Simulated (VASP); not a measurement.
# GaP (F-43m) in VASP: a series of runs

GaP is run at these levels: PBEsol; tasks: single point.

Everything below comes from runs of VASP 6.6.1. Logs are shortened: lines on timing, memory, paths and dates and some standing lists are left out, and cuts for length are marked.

## (1) The cell of the first run

It takes space group F-43m (No. 216, cubic). Conventional cell: a = 5.438 Å, b = 5.438 Å, c = 5.438 Å, α = 90.00°, β = 90.00°, γ = 90.00°. Within 3.1 Å of Ga (site symmetry -43m) lie 4 P at 2.35 Å. Within 3.1 Å of P (site symmetry -43m) lie 4 Ga at 2.35 Å.

## (2) Single point, PBEsol

File INCAR:

```
PREC = Accurate ; ENCUT = 500
EDIFF = 1E-6 ; ISMEAR = 0
SIGMA = 0.05 ; LREAL = False
LASPH = True ; NELM = 120
ALGO = Normal ; ISIF = 2
LWAVE = False ; LCHARG = False
GGA = PS ; NBANDS = 26
GGA_COMPAT = False
```

File KPOINTS:

```
Automatic mesh
0
Gamma
  6 6 6
```

File POSCAR:

```
GaP
1.0
    0.0000000000     -2.7192251048     -2.7192251048
   -2.7192251048      0.0000000000     -2.7192251048
    2.7192251048      2.7192251048     -5.4384502097
Ga P
2 2
Direct
    0.0000000000      0.0000000000      0.0000000000
    0.5000000000      0.5000000000      0.5000000000
    0.3750000000      0.3750000000      0.8750000000
    0.8750000000      0.8750000000      0.3750000000
```

Potentials or basis: VASP PAW PBE potentials, release 64 (Ga_d, P).

On the command line:

```
> cat potpaw_PBE.64/Ga_d/POTCAR potpaw_PBE.64/P/POTCAR > POTCAR
> mpirun -np 1 vasp_std > vasp.out
```

OUTCAR:

```text
PREC = Accurate
   ENCUT = 500
   EDIFF = 1E-6
   ISMEAR = 0
   LREAL = False
   LASPH = True
   NELM = 120
   ISIF = 2
   GGA = PS

 ion  position               nearest neighbor table
   1  0.000  0.000  0.000-   3 2.35   3 2.35   3 2.35   4 2.35
   2  0.500  0.500  0.500-   4 2.35   4 2.35   4 2.35   3 2.35
   3  0.375  0.375  0.875-   1 2.35   1 2.35   1 2.35   2 2.35
   4  0.875  0.875  0.375-   2 2.35   2 2.35   2 2.35   1 2.35

  LATTYP: Found a trigonal (rhomboedric) cell.
 ALAT       =     6.6607140026
 COS(alpha) =     0.8333333333

  Lattice vectors:

 A1 = (   2.7192251048,   5.4384502096,  -2.7192251049)
 A2 = (   5.4384502096,   2.7192251048,  -2.7192251049)
 A3 = (   2.7192251048,   2.7192251048,  -5.4384502097)

Analysis of symmetry for initial positions (statically):
=====================================================================
 Subroutine PRICEL returns following result:

  LATTYP: Found a face centered cubic cell.
 ALAT       =     5.4384502097

  Lattice vectors:

 A1 = (   0.0000000000,  -2.7192251048,   2.7192251048)
 A2 = (   2.7192251048,  -2.7192251048,  -0.0000000000)
 A3 = (   2.7192251048,   0.0000000000,   2.7192251048)

   2 primitive cells build up your supercell.

 Routine SETGRP: Setting up the symmetry group for a
 trigonal (rhombohedral) supercell.

 Subroutine GETGRP returns: Found  6 space group operations
 (whereof  6 operations were pure point group operations)
 out of a pool of 12 trial point group operations.

The static configuration has the point symmetry C_3v.

Analysis of symmetry for dynamics (positions and initial velocities):
=====================================================================
 Subroutine PRICEL returns following result:

  LATTYP: Found a face centered cubic cell.
 ALAT       =     5.4384502097

  Lattice vectors:

 A1 = (   0.0000000000,  -2.7192251048,   2.7192251048)
 A2 = (   2.7192251048,  -2.7192251048,  -0.0000000000)
 A3 = (   2.7192251048,   0.0000000000,   2.7192251048)

   2 primitive cells build up your supercell.

 Routine SETGRP: Setting up the symmetry group for a
 trigonal (rhombohedral) supercell.

 Subroutine GETGRP returns: Found  6 space group operations
 (whereof  6 operations were pure point group operations)
 out of a pool of 12 trial point group operations.

The dynamic configuration has the point symmetry C_3v.

 Subroutine INISYM returns: Found  6 space group operations
 (whereof  6 operations are pure point group operations),
 and found     2 'primitive' translations

----------------------------------------------------------------------------------------

                                     Primitive cell

  volume of cell :      40.2129

  direct lattice vectors                    reciprocal lattice vectors
     0.000000000 -2.719225105  2.719225105    -0.183875913 -0.183875913  0.183875913
     2.719225105 -2.719225105 -0.000000000     0.183875913 -0.183875913 -0.183875913
     2.719225105  0.000000000  2.719225105     0.183875913  0.183875913  0.183875913

  length of vectors
     3.845565022  3.845565022  3.845565022     0.318482424  0.318482424  0.318482424

  position of ions in fractional coordinates (direct lattice)
     0.000000000  0.000000000  0.000000000
     0.250000000  0.250000000  0.250000000

  ion indices of the primitive-cell ions
   primitive index   ion index
                 1           1
                 2           4

----------------------------------------------------------------------------------------

 KPOINTS: Automatic mesh

Automatic generation of k-mesh.
 Grid dimensions read from file:
 generate k-points for:    6    6    6

 Generating k-lattice:

  Cartesian coordinates                     Fractional coordinates (reciprocal lattice)
     0.015322993 -0.045968978 -0.015322993     0.166666667  0.000000000  0.000000000
    -0.045968978  0.015322993 -0.015322993     0.000000000  0.166666667  0.000000000
     0.015322993  0.015322993 -0.015322993     0.000000000  0.000000000  0.166666667

  Length of vectors
     0.050820618  0.050820618  0.026540202

  Shift w.r.t. Gamma in fractional coordinates (k-lattice)
     0.000000000  0.000000000  0.000000000

 Subroutine IBZKPT returns following result:
 ===========================================

 Found     32 irreducible k-points:

 Following reciprocal coordinates:
            Coordinates               Weight
  0.000000  0.000000  0.000000      1.000000
  0.166667  0.000000 -0.000000      6.000000
  0.333333  0.000000  0.000000      6.000000
  0.500000  0.000000  0.000000      3.000000
  0.166667  0.166667 -0.000000      6.000000
  0.333333  0.166667 -0.000000     12.000000
[... 16 lines left out ...]
 -0.166667  0.500000  0.166667     12.000000
 -0.333333 -0.333333  0.166667      6.000000
 [... further k-points ...]
   k-points           NKPTS =     32   k-points in BZ     NKDIM =     32   number of bands    NBANDS=     26
   number of dos      NEDOS =    301   number of ions     NIONS =      4
   total plane-waves  NPLWV =  39200
   dimension x,y,z NGX =    28 NGY =   28 NGZ =   50
   dimension x,y,z NGXF=    56 NGYF=   56 NGZF=  100
   ions per type =               2   2
   NGX,Y,Z   is equivalent  to a cutoff of  12.10, 12.10, 12.48 a.u.
   NGXF,Y,Z  is equivalent  to a cutoff of  24.21, 24.21, 24.96 a.u.
 SYSTEM =  unknown system
   PREC   = accura    normal or accurate (medium, high low for compatibility)
   ISTART =      0    job   : 0-new  1-cont  2-samecut
   ICHARG =      2    charge: 1-file 2-atom 10-const
   ISPIN  =      1    spin polarized calculation?
   LNONCOLLINEAR =      F non collinear calculations
   LSORBIT =      F    spin-orbit coupling
   LASPH  =      T    aspherical Exc in radial PAW
   ENCUT  =  500.0 eV  36.75 Ry    6.06 a.u.   7.01  7.01 12.14*2*pi/ulx,y,z
   NELM   =    120;   NELMIN=  2; NELMDL= -5     # of ELM steps
   EDIFF  = 0.1E-05   stopping-criterion for ELM
   LREAL  =      F    real-space projection
   EDIFFG = 0.1E-04   stopping-criterion for IOM
   NSW    =      0    number of steps for IOM
   IBRION =     -1    ionic relax: 0-MD 1-quasi-New 2-CG
   NFREE  =      0    steps in history (QN), initial steepest desc. (CG)
   ISIF   =      2    stress and relaxation
   ISYM   =      2    0-nonsym 1-usesym 2-fastsym
   POTIM  = 0.5000    time-step for ionic-motion
   TEBEG  =    0.0;   TEEND  =   0.0 temperature during run
   PSTRESS=    0.0 pullay stress
   NELECT =      36.0000    total number of electrons
   NUPDOWN=      -1.0000    fix difference up-down
   EMIN   =  10.00;   EMAX   =-10.00  energy-range for DOS
   EFERMI =   0.00;   METHOD = LEGACY
   ISMEAR =     0;   SIGMA  =   0.05  broadening in eV -4-tet -1-fermi 0-gaus
   EFERMI_NEDOS =   21; number of points for ismear=-14 and -15
   IALGO  =     38    algorithm
   IMIX   =      4    mixing-type and parameters
     AMIX     =   0.40;   BMIX     =  1.00
     AMIX_MAG =   1.60;   BMIX_MAG =  1.00
  volume/ion in A,a.u.               =      20.11       135.69
  Fermi-wavevector in a.u.,A,eV,Ry     =   1.252306  2.366515 21.337617  1.568271
  Thomas-Fermi vector in A             =   2.386213
   LORBIT       =      0    0 simple, 1 ext, 2 COOP (PROOUT), +10 PAW based schemes
   GGA     = PS    functional components
   LHFCALC =     F    Hartree Fock is set to
   AEXX    =    0.0000 exact exchange contribution
   IVDW    =     0    specifies the selected vdW correction
   LEPSILON=     F    determine dielectric tensor
   LRPA    =     F    only Hartree local field effects (RPA)
 non-spin polarized calculation
 Gauss-broadening in eV      SIGMA  =   0.05
  energy-cutoff  :      500.00
  volume of cell :       80.43
 maximum number of plane-waves:      2064
   NGX = 13   NGY = 13   NGZ = 25

 number of electron      36.0000002 magnetization

 Free energy of the ion-electron system (eV)
  ---------------------------------------------------
  ext. energy  EPLUGINS =         0.00000000
  ---------------------------------------------------
  free energy    TOTEN  =       -19.82978894 eV

  energy without entropy =      -19.82978894  energy(sigma->0) =      -19.82978894

 E-fermi :   4.8843     XC(G=0): -10.0504

 val. band max:        4.6390518678   @ k =   0.0000   0.0000   0.0000
 cond. band min:       6.1404023854   @ k =   0.5000   0.5000   0.0000
 fundamental gap:      1.5013505176
 Fermi energy:         4.8843421222

 k-point     1 :       0.0000    0.0000    0.0000
  band No.  band energies     occupation
      1      -9.9992      2.00000
      2      -9.9145      2.00000
      3      -9.9137      2.00000
      4      -9.9137      2.00000
      5      -9.8881      2.00000
      6      -9.8881      2.00000
[... 18 lines left out ...]
     25       9.2867      0.00000
     26      12.7385      0.00000

 k-point     2 :       0.1667    0.0000   -0.0000
  band No.  band energies     occupation
      1     -10.0017      2.00000
      2      -9.9390      2.00000
      3      -9.9054      2.00000
      4      -9.9036      2.00000
      5      -9.8837      2.00000
      6      -9.8776      2.00000
[... 18 lines left out ...]
     25      10.2371      0.00000
     26      12.7688      0.00000

 k-point     3 :       0.3333    0.0000    0.0000
  band No.  band energies     occupation
      1     -10.0104      2.00000
      2      -9.9835      2.00000
      3      -9.8868      2.00000
      4      -9.8827      2.00000
      5      -9.8747      2.00000
      6      -9.8623      2.00000
[... 18 lines left out ...]
     25      11.9604      0.00000
     26      12.2490      0.00000

 k-point     4 :       0.5000    0.0000    0.0000
  band No.  band energies     occupation
      1     -10.0098      2.00000
      2     -10.0098      2.00000
      3      -9.8744      2.00000
      4      -9.8744      2.00000
      5      -9.8657      2.00000
      6      -9.8657      2.00000
[... 18 lines left out ...]
     25      11.6705      0.00000
     26      11.6705      0.00000
[... 496 lines left out ...]
      1     -10.0214      2.00000
      2     -10.0017      2.00000
      3      -9.8834      2.00000
      4      -9.8771      2.00000
      5      -9.8619      2.00000
      6      -9.8559      2.00000
[... 18 lines left out ...]
     25      12.6048      0.00000
     26      13.0820      0.00000

 k-point    23 :      -0.1667    0.5000    0.1667
  band No.  band energies     occupation
      1     -10.0136      2.00000
      2     -10.0056      2.00000
      3      -9.8811      2.00000
      4      -9.8694      2.00000
      5      -9.8693      2.00000
      6      -9.8606      2.00000
[... 18 lines left out ...]
     25      12.0779      0.00000
     26      13.0982      0.00000

 k-point    24 :      -0.3333   -0.3333    0.1667
  band No.  band energies     occupation
      1     -10.0194      2.00000
      2      -9.9867      2.00000
      3      -9.8897      2.00000
      4      -9.8896      2.00000
      5      -9.8600      2.00000
      6      -9.8577      2.00000
[... 18 lines left out ...]
     25      12.8520      0.00000
     26      13.2380      0.00000

 [... further k-points ...]
[... 5 lines left out ...]
  --------------------------------------------------------------------------------------
  -------------------------------------------------------------------------------------
  Total       -0.1318398     -0.1318398     -0.1318398     -0.0257818      0.0257818      0.0257818
  in kB       -2.6264045     -2.6264045     -2.6264045     -0.5136042      0.5136042      0.5136042
  external PRESSURE =      -2.6264045 kB  Pullay stress =       0.0000000 kB

 VOLUME and BASIS-vectors are now :
 -----------------------------------------------------------------------------
  energy-cutoff  :      500.00
  volume of cell :       80.43
      direct lattice vectors                 reciprocal lattice vectors
     0.000000000 -2.719225105 -2.719225105     0.091937957 -0.275813870 -0.091937957
    -2.719225105  0.000000000 -2.719225105    -0.275813870  0.091937957 -0.091937957
     2.719225105  2.719225105 -5.438450210     0.091937957  0.091937957 -0.091937957

 POSITION                                       TOTAL-FORCE (eV/Angst)
 -----------------------------------------------------------------------------------
      0.00000      0.00000      0.00000        -0.000256     -0.000256      0.000256
      0.00000      0.00000     -5.43845        -0.000256     -0.000256      0.000256
      1.35961      1.35961     -6.79806         0.000256      0.000256     -0.000256
     -1.35961     -1.35961     -6.79806         0.000256      0.000256     -0.000256
 -----------------------------------------------------------------------------------
    total drift:                               -0.000082     -0.000082      0.000098

  FREE ENERGIE OF THE ION-ELECTRON SYSTEM (eV)
  ---------------------------------------------------
  free  energy   TOTEN  =       -19.8297889383 eV

  energy  without entropy=      -19.8297889383  energy(sigma->0) =      -19.82978894
```

Wall time 1.7 min (1 thread of Intel Xeon 8259CL, shared host); peak memory 0.21 GiB.

Results:

```
Free energy            : -19.8298 eV
Pressure               : -0.3 GPa
Band gap on the k mesh : 1.50 eV
```

Caveat: the PAW data sets were made with another functional, which shifts forces and pressure a little. A k mesh can miss the band edges.

## (3) Single point, PBEsol, non-collinear spin, zero start, spin-orbit coupling

File INCAR:

```
PREC = Accurate
ENCUT = 500
EDIFF = 1E-6
ISMEAR = 0
SIGMA = 0.05
LREAL = False
LASPH = True
NELM = 200
ALGO = Normal
ISIF = 2
LWAVE = False
LCHARG = True
LNONCOLLINEAR = True
MAGMOM = 0 0 0 0 0 0
LORBIT = 11
LSORBIT = True
GGA_COMPAT = False
LORBMOM = True
GGA = PS
LVHAR = True
NBANDS = 30
```

File KPOINTS:

```
Automatic mesh
0
Gamma
  8 8 8
```

File POSCAR:

```
GaP
1.0
    0.0000000000      2.7192251048      2.7192251048
    2.7192251048      0.0000000000      2.7192251048
    2.7192251048      2.7192251048      0.0000000000
Ga P
1 1
Direct
    0.0000000000      0.0000000000      0.0000000000
    0.7500000000      0.7500000000      0.7500000000
```

Potentials or basis: VASP PAW PBE potentials, release 64 (Ga_d, P).

On the command line:

```
> cat potpaw_PBE.64/Ga_d/POTCAR potpaw_PBE.64/P/POTCAR > POTCAR
> mpirun -np 1 vasp_ncl > vasp.out
```

It took 3.4 min on 1 thread of Intel Xeon 8259CL, shared host; peak memory 0.28 GiB.

Results (log left out):

| Item | Value |
| --- | --- |
| Free energy | -9.9274 eV |
| Pressure | -0.2 GPa |
| Net moment | 0.00 μB per cell |
| Valence electrons inside the program's atomic spheres | Ga 11.74; P 2.53 |

Moments on the atoms (μB; x, y, z):
```
Ga  0.00 0.00 0.00
P   0.00 0.00 0.00
```

Caveat: the PAW data sets were made with another functional, which shifts forces and pressure a little.
